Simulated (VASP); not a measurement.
# BiIr in VASP: a series of runs, part 2 of 2

VASP 6.6.1. Earlier steps stand in the parts before.

**5. Single point, PBE (atoms moved at random and the cell strained at random)**

Contents of INCAR:

```
PREC = Accurate
ENCUT = 500
EDIFF = 1E-6
ISMEAR = 0
SIGMA = 0.05
LREAL = False
LASPH = True
NELM = 120
ALGO = Normal
ISIF = 2
LWAVE = False
LCHARG = True
GGA = PE
LELF = True
LVHAR = True
NBANDS = 19
GGA_COMPAT = False
```

Contents of KPOINTS:

```
regular mesh
0
Gamma
  10 10 10
```

Contents of POSCAR:

```
BiIr
1.0
   -0.0106985523      3.1046043682      3.0538032853
    3.0546358441      0.0134513288      3.0296534042
    3.0826376882      3.1084563312     -0.0145505154
Ir Bi
1 1
Direct
    0.0049288616     -0.0001958395     -0.0070979919
    0.2450711384      0.2501958395      0.2570979919
```

Potentials or basis: VASP PAW PBE potentials, release 64 (Ir, Bi_d).

Started as:

```console
cat potpaw_PBE.64/Ir/POTCAR potpaw_PBE.64/Bi_d/POTCAR > POTCAR
mpirun -np 1 vasp_std > vasp.out
```

OUTCAR:

```text
PREC = Accurate
   ENCUT = 500
   EDIFF = 1E-6
   ISMEAR = 0
   LREAL = False
   LASPH = True
   NELM = 120
   ISIF = 2
   GGA = PE

 ion  position               nearest neighbor table
   1  0.005  1.000  0.993-   2 2.63   2 2.64   2 2.68   2 2.71
   2  0.245  0.250  0.257-   1 2.63   1 2.64   1 2.68   1 2.71

  LATTYP: Found a triclinic cell.
 ALAT       =     4.3413151892
 B/A-ratio  =     1.4046751497
 C/A-ratio  =     2.2598440904
 COS(alpha) =     0.0010164239
 COS(beta)  =     0.6787858515
 COS(gamma) =     0.7001206837

  Lattice vectors:

 A1 = (  -0.0280018441,  -3.0950050024,   3.0442039196)
 A2 = (  -0.0387003964,   0.0095993658,   6.0980072049)
 A3 = (  -3.0999409800,  -9.3080657018,   0.0049511497)

Analysis of symmetry for initial positions (statically):
=====================================================================
 Subroutine PRICEL returns:
 Original cell was already a primitive cell.

 Routine SETGRP: Setting up the symmetry group for a
 triclinic supercell.

 Subroutine GETGRP returns: Found  1 space group operations
 (whereof  1 operations were pure point group operations)
 out of a pool of  2 trial point group operations.

The static configuration has the point symmetry C_1 .

Analysis of symmetry for dynamics (positions and initial velocities):
=====================================================================
 Subroutine PRICEL returns:
 Original cell was already a primitive cell.

 Routine SETGRP: Setting up the symmetry group for a
 triclinic supercell.

 Subroutine GETGRP returns: Found  1 space group operations
 (whereof  1 operations were pure point group operations)
 out of a pool of  2 trial point group operations.

The dynamic configuration has the point symmetry C_1 .

 Subroutine INISYM returns: Found  1 space group operations
[... 110 lines left out ...]
   EMIN   =  10.00;   EMAX   =-10.00  energy-range for DOS
   EFERMI =   0.00;   METHOD = LEGACY
   ISMEAR =     0;   SIGMA  =   0.05  broadening in eV -4-tet -1-fermi 0-gaus
   EFERMI_NEDOS =   21; number of points for ismear=-14 and -15
   IALGO  =     38    algorithm
   IMIX   =      4    mixing-type and parameters
     AMIX     =   0.40;   BMIX     =  1.00
     AMIX_MAG =   1.60;   BMIX_MAG =  1.00
  volume/ion in A,a.u.               =      29.05       196.05
  Fermi-wavevector in a.u.,A,eV,Ry     =   1.219208  2.303969 20.224627  1.486468
  Thomas-Fermi vector in A             =   2.354468
   LORBIT       =      0    0 simple, 1 ext, 2 COOP (PROOUT), +10 PAW based schemes
   GGA     = PE    functional components
   LHFCALC =     F    Hartree Fock is set to
   AEXX    =    0.0000 exact exchange contribution
   IVDW    =     0    specifies the selected vdW correction
   LEPSILON=     F    determine dielectric tensor
   LRPA    =     F    only Hartree local field effects (RPA)
 non-spin polarized calculation
 Gauss-broadening in eV      SIGMA  =   0.05
  energy-cutoff  :      500.00
  volume of cell :       58.10
 maximum number of plane-waves:      1488
   NGX = 15   NGY = 15   NGZ = 15

 number of electron      24.0000000 magnetization

 Free energy of the ion-electron system (eV)
  ---------------------------------------------------
  ext. energy  EPLUGINS =         0.00000000
  ---------------------------------------------------
  free energy    TOTEN  =       -11.42533681 eV

  energy without entropy =      -11.42355093  energy(sigma->0) =      -11.42444387

 E-fermi :   5.1581     XC(G=0):  -9.8833

 val. band max:        5.1568210452   @ k =  -0.4000   0.3000  -0.0000
 cond. band min:       5.1592426439   @ k =  -0.3000   0.4000   0.0000
 fundamental gap:      0.0024215987
 Fermi energy:         5.1580593191

 k-point     1 :       0.0000    0.0000    0.0000
  band No.  band energies     occupation
      1     -17.4326      2.00000
      2     -17.4308      2.00000
      3     -17.4287      2.00000
      4     -17.3887      2.00000
      5     -17.3867      2.00000
      6      -6.7613      2.00000
[... 505 lines left out ...]
      6      -5.8671      2.00000
[... 11 lines left out ...]
     18      13.9446      0.00000
     19      15.9510      0.00000

 [... further k-points ...]

------------------------ aborting loop because EDIFF is reached ----------------------------------------

  FORCE on cell =-STRESS in cart. coord.  units (eV):
  Direction    XX          YY          ZZ          XY          YZ          ZX
  --------------------------------------------------------------------------------------
  -------------------------------------------------------------------------------------
  Total       -0.1598778     -0.1554366     -0.1098775      0.2867851     -0.6521290      0.0188783
  in kB       -4.4085563     -4.2860934     -3.0298214      7.9079684    -17.9821574      0.5205603
  external PRESSURE =      -3.9081570 kB  Pullay stress =       0.0000000 kB

 VOLUME and BASIS-vectors are now :
 -----------------------------------------------------------------------------
  energy-cutoff  :      500.00
  volume of cell :       58.10
      direct lattice vectors                 reciprocal lattice vectors
    -0.010698552  3.104604368  3.053803285    -0.162085600  0.161500941  0.162705107
     3.054635844  0.013451329  3.029653404     0.164151684 -0.162014562  0.165284812
     3.082637688  3.108456331 -0.014550515     0.161174407  0.161103368 -0.163218728

 POSITION                                       TOTAL-FORCE (eV/Angst)
 -----------------------------------------------------------------------------------
      6.11474      3.11514      3.02966         0.481020     -0.000928     -0.203306
      1.55418      1.56339      1.50266        -0.481020      0.000928      0.203306
 -----------------------------------------------------------------------------------
    total drift:                               -0.000019     -0.000261      0.000053

  FREE ENERGIE OF THE ION-ELECTRON SYSTEM (eV)
  ---------------------------------------------------
  free  energy   TOTEN  =       -11.4253368089 eV

  energy  without entropy=      -11.4235509288  energy(sigma->0) =      -11.42444387
```

OSZICAR:

```text
N       E                     dE             d eps       ncg     rms          rms(c)
DAV:   1     0.228352930109E+03    0.22835E+03   -0.11863E+04 19193   0.135E+03
DAV:   2     0.534979681197E+01   -0.22300E+03   -0.21489E+03 19173   0.383E+02
DAV:   3    -0.110705809396E+02   -0.16420E+02   -0.16270E+02 22454   0.117E+02
DAV:   4    -0.115149104674E+02   -0.44433E+00   -0.44399E+00 22954   0.199E+01
DAV:   5    -0.115314413024E+02   -0.16531E-01   -0.16530E-01 26180   0.358E+00    0.536E+00
DAV:   6    -0.114574498575E+02    0.73991E-01   -0.14733E-01 23202   0.391E+00    0.259E+00
DAV:   7    -0.114318928267E+02    0.25557E-01   -0.72760E-02 26112   0.246E+00    0.126E+00
DAV:   8    -0.114251642372E+02    0.67286E-02   -0.31965E-02 21376   0.161E+00    0.154E-01
DAV:   9    -0.114252500035E+02   -0.85766E-04   -0.20833E-03 24360   0.515E-01    0.500E-02
DAV:  10    -0.114253174998E+02   -0.67496E-04   -0.12167E-04 21064   0.112E-01    0.194E-02
DAV:  11    -0.114253361440E+02   -0.18644E-04   -0.20128E-05 20858   0.349E-02    0.319E-03
DAV:  12    -0.114253368089E+02   -0.66489E-06   -0.11825E-06 22092   0.763E-03
   1 F= -.11425337E+02 E0= -.11424444E+02  d E =-.178588E-02
```

Run time: 1.9 min. Hardware: 1 thread of Intel Xeon 6975P-C (Granite Rapids), shared host; peak memory 0.61 GiB.

What came out:

```
Free energy            : -11.4253 eV
Pressure               : -0.4 GPa
Largest force          : 0.522 eV/Å
Band gap on the k mesh : zero (bands 12 and 13 overlap by 2.77 eV)
```

Forces in eV/Å, atoms in the order of the input:
```
Ir   0.481 -0.001 -0.203
Bi  -0.481  0.001  0.203
```

Levels at points of the mesh, in eV from the Fermi level:
```tsv
k point	band 10	band 11	band 12	band 13	band 14	band 15
(0.00, 0.00, 0.00)	-1.53	-1.48	2.21	4.69	4.77	4.83
(0.50, 0.00, 0.00)	-1.46	-1.39	-1.24	2.45	2.73	3.65
(0.00, 0.50, 0.00)	-1.49	-1.39	-1.28	2.31	2.55	3.61
(0.50, 0.50, 0.00)	-1.59	-1.41	-1.23	0.01	0.06	4.78
(0.00, 0.00, 0.50)	-1.47	-1.44	-1.35	2.40	2.47	3.78
(0.50, 0.00, 0.50)	-1.63	-1.39	-1.28	0.03	0.15	4.87
(0.00, 0.50, 0.50)	-1.61	-1.41	-1.25	-0.03	0.14	4.84
(0.50, 0.50, 0.50)	-1.48	-1.39	-1.26	2.45	2.60	3.63
```

Caveat: the cell differs from its parent crystal (atoms moved at random and the cell strained at random); spin-orbit coupling is left out, which moves the levels of the heavy elements.

**6. Overview**

```csv
cell,k mesh,gap on the mesh (eV),pressure (GPa),largest force (eV/Å)
"a = 4.316, b = 4.338, c = 4.338 Å, angles 60.3, 60.2, 60.2°, 2 atoms, atomic positions A",10 × 10 × 10,none,0.1,0.14
"a = 4.338, b = 4.338, c = 4.381 Å, angles 59.7, 59.7, 59.3°, 2 atoms, atomic positions A",10 × 10 × 10,none,0.1,0.28
"a = 4.338 Å, angles 60.0°, 2 atoms, atomic positions A",15 × 15 × 15,none,0.0,-
"a = 4.355, b = 4.302, c = 4.378 Å, angles 60.0, 59.9, 60.4°, 2 atoms, atomic positions B",10 × 10 × 10,none,-0.4,0.52
```

Alike in all rows: task single point; level PBE; potentials or basis VASP PAW PBE potentials, release 64 (Ir, Bi_d); no spin polarisation; cutoff (eV) 500; smearing gaussian 0.05 eV.

Caveats: spin-orbit coupling is left out, which moves the levels of the heavy elements.

Total energies depend on the potentials used, so only differences within one code and one set of settings carry meaning.

The gap in the log of VASP goes by the Fermi energy; the results here count the filled bands.